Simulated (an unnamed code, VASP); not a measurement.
**InP in VASP and in the unnamed code**

```
In P
1.0
     0.04740    2.91730    2.91730
     2.91730    0.04740    2.91730
     2.91730    2.91730    0.04740
In P
1 1
Direct
  0.00143 0.00143 0.00143
  0.24857 0.24857 0.24857
```

Change from the starting cell: strained cell.

Alike in both runs: task relaxation of the atoms; functional LDA; k mesh 9 × 9 × 9; occupations gaussian, width 0.02 eV; no spin polarisation.

|  | VASP | unnamed code |
| --- | --- | --- |
| version | VASP 6.6.1 | unnamed code |
| potentials or method | VASP PAW LDA potentials, release 64 (In_d, P) | scalar-relativistic, plane waves, PAW |
| plane-wave cutoff (eV) | 450 | 420 |
| valence electrons in the cell | 18 | 18 |

The unnamed code gave:

- gap on the k mesh at the Fermi level, each at its own relaxed structure (eV): 0.61

Question: Estimate VASP's values.

Answer: gap on the k mesh at the Fermi level, each at its own relaxed structure (eV): 0.64.

LDA's correlation is that of Perdew and Zunger in VASP and of Perdew and Wang (1992) in the unnamed code. The unnamed code's warnings: stress scf threshold loose.

Run times:

|  | VASP | unnamed code |
| --- | --- | --- |
| wall time | not given | 3.2 s |
| run on | 1 core | 4 threads |
| processor | virtual AMD Turin | Intel Xeon Platinum 8488C (Sapphire Rapids) |
| launch command | `mpirun -np 1 vasp_std > vasp.out` | `dft run input.yaml --threads 4 --pin off --max-ram 8192MiB --backend cpu --events-out ev --progress --plain --runs-dir out` |

Each run was timed once on a shared host, so it is rough. The unnamed code's time covers its whole relaxation, of 2 steps. The unnamed code was a development build. These times show the scale of the cost.
